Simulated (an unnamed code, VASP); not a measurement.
Two plane-wave programs on C

The input INCAR:

```
SYSTEM = C
PREC     = Accurate       ! precision mode
ENCUT    = 520            ! plane-wave cutoff, eV
EDIFF    = 1E-6           ! SCF threshold, eV
ISMEAR   = 0              ! smearing method
SIGMA    = 0.05           ! smearing width, eV
LREAL    = .False.        ! projectors in reciprocal space
LASPH    = .True.         ! aspherical terms in the spheres
NELM     = 100            ! most SCF steps
ALGO     = Normal         ! electronic algorithm
ISIF     = 2              ! what is computed and relaxed
LWAVE    = .False.        ! write WAVECAR
LCHARG   = .False.        ! write CHGCAR
GGA      = CA             ! functional
NBANDS   = 26             ! bands
```

File KPOINTS:

```
regular mesh
0
Gamma
  12 12 4
  0 0 0
```

POSCAR

```
C
1.0
    2.5186290723      0.0000000000      0.0000000000
   -1.2593145361      2.1811967593      0.0000000000
    0.0000000000      0.0000000000      8.0228736867
C
8
Direct
    0.0000000000      0.0000000000      0.1002408971
    0.0000000000      0.0000000000      0.6002408971
    0.0000000000      0.0000000000      0.3997591029
    0.0000000000      0.0000000000      0.8997591029
    0.3333333333      0.6666666667      0.1498652280
    0.6666666667      0.3333333333      0.6498652280
    0.3333333333      0.6666666667      0.3501347720
    0.6666666667      0.3333333333      0.8501347720
```

Input for the unnamed code:

```yaml
crystal:
  lattice:
    - [2.5186290723, 0.0, 0.0]
    - [-1.2593145361, 2.1811967593, 0.0]
    - [0.0, 0.0, 8.0228736867]
  atoms:
    - { symbol: C, position: [0.0, 0.0, 0.1002408971] }
    - { symbol: C, position: [0.0, 0.0, 0.6002408971] }
    - { symbol: C, position: [0.0, 0.0, 0.3997591029] }
    - { symbol: C, position: [0.0, 0.0, 0.8997591029] }
    - { symbol: C, position: [0.3333333333, 0.6666666667, 0.149865228] }
    - { symbol: C, position: [0.6666666667, 0.3333333333, 0.649865228] }
    - { symbol: C, position: [0.3333333333, 0.6666666667, 0.350134772] }
    - { symbol: C, position: [0.6666666667, 0.3333333333, 0.850134772] }
basis:
  ecutwfc: 520.0
kpoints:
  mp_grid: { grid: [12, 12, 4] }
hamiltonian:
  xc: lda
  pseudopotentials: { kind: paw, paw: { folder: soft_1 } }
scf:
  occupations: { method: gaussian, width: 0.05 }
output:
  forces: true
  stress: true
  eigenvalues: true
```

Change from the starting cell: mode 21 frozen in at +0.060 Å, strain +e along z and -e/2 along x and y -0.0233.

Alike in both runs: task single point; functional LDA; k mesh 12 × 12 × 4; occupations gaussian, width 0.05 eV; no spin polarisation.

|  | VASP | unnamed code |
| --- | --- | --- |
| version | VASP 6.6.1 | unnamed code |
| potentials or method | VASP PAW LDA potentials, release 64 (C), cutoff 520 eV | scalar-relativistic, plane waves, PAW |
| valence electrons in the cell | 32 | 32 |

VASP gave:

```
gap on the k mesh at the Fermi level (eV)                     : 2.35
least direct gap on the mesh (eV)                             : 3.23
pressure (GPa)                                                : 4.2
traceless stress, the component that is largest in VASP (GPa) : 25.30
rms of the force components (eV/Å)                            : 1.965
```

Problem. Which values does the unnamed code return?

Solution. gap on the k mesh at the Fermi level (eV): 2.37; least direct gap on the mesh (eV): 3.22; pressure (GPa): 2.5; traceless stress, the component that is largest in VASP (GPa): 25.66; rms of the force components (eV/Å): 1.959.

LDA's correlation is that of Perdew and Zunger in VASP and of Perdew and Wang (1992) in the unnamed code. Atom by atom the forces differ by 0.005 eV/Å (rms over components).

How long it took:

|  | unnamed code | VASP |
| --- | --- | --- |
| wall time | 4.3 s | not given |
| run on | 2 threads | 1 core |
| processor | Arm Neoverse N1 | AMD EPYC 7R43 (Zen 3) |
| launch command | `dft run input.yaml --threads 2 --pin off --max-ram 4096MiB --backend cpu --events-out ev --progress --plain --runs-dir out` | `mpirun -np 1 vasp_std > vasp.out` |

Each run was timed once on a shared host, so it is rough. A time includes anything else that the run computed. The unnamed code was a development build. These times show the scale of the cost.
